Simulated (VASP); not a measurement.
## GaP (e600): relaxation of the atoms with PBEsol

The system is GaP (e600).

```
Ga P
1.0
    -0.01700    2.70903    2.72602
     2.70903   -0.01700    2.72602
     2.69203    2.69203    0.00000
Ga P
1 1
Direct
  0.00000 0.00000 0.00000
  0.25000 0.25000 0.25000
```

This cell differs from its parent crystal: strained cell.

```
Program                : VASP 6.6.1
Task                   : relaxation of the atoms
Functional             : PBEsol
Potentials or basis    : VASP PAW PBE potentials, release 64 (Ga_d, P)
Cutoff                 : 450 eV
k mesh                 : 8 × 8 × 8
Occupations            : gaussian, width 0.02 eV
Spin                   : no spin polarisation
Dipole correction      : no
Further INCAR settings : ALGO = Normal; EDIFF = 1e-07; IBRION = 2; EDIFFG = -0.002; NSW = 60
```

```json
{
 "Energy gained by relaxing": "0.2 meV/atom",
 "Ionic steps": "3",
 "Pressure after relaxing": "0.3 GPa",
 "Band gap on the k mesh": "1.41 eV, indirect (least direct gap 1.78 eV)"
}
```

Stress tensor (GPa, compression positive):
```
 0.45  0.86  0.00
 0.86  0.45  0.00
 0.00  0.00 -0.03
```

Step by step:
```csv
step,energy change (eV),largest force (eV/Å),pressure (GPa)
1,0.0000,0.0979,0.31
2,-0.0005,0.0021,0.29
3,-0.0005,0.0000,0.29
```

Final structure:
```xyz
2
Lattice="-0.0170 2.7090 2.7260 2.7090 -0.0170 2.7260 2.6920 2.6920 0.0000" Properties=species:S:1:pos:R:3 pbc="T T T"
Ga    2.6920    2.6920    5.4472
P     1.3460    1.3460    1.3678
```

Levels at points of the mesh, in eV from the valence-band top:
```tsv
k point	band 7	band 8	band 9	band 10	band 11	band 12
(0.00, 0.00, 0.00)	-0.10	-0.09	0.00	1.78	3.68	3.78
(0.50, 0.00, 0.00)	-6.84	-1.23	-1.13	1.62	4.57	4.66
(0.50, 0.50, 0.00)	-6.96	-2.87	-2.71	1.42	1.72	10.55
(0.00, 0.00, 0.50)	-6.81	-1.25	-1.24	1.49	4.55	4.56
(0.50, 0.00, 0.50)	-6.91	-2.83	-2.83	1.41	1.62	10.54
```

It took 120 s on 1 thread of Intel Xeon 8259CL, with other jobs on the host, peak memory 0.18 GiB.

Caveat: the cell differs from its parent crystal (strained cell); the PAW data sets were made with another functional, which shifts forces and pressure a little. A k mesh can miss the band edges.
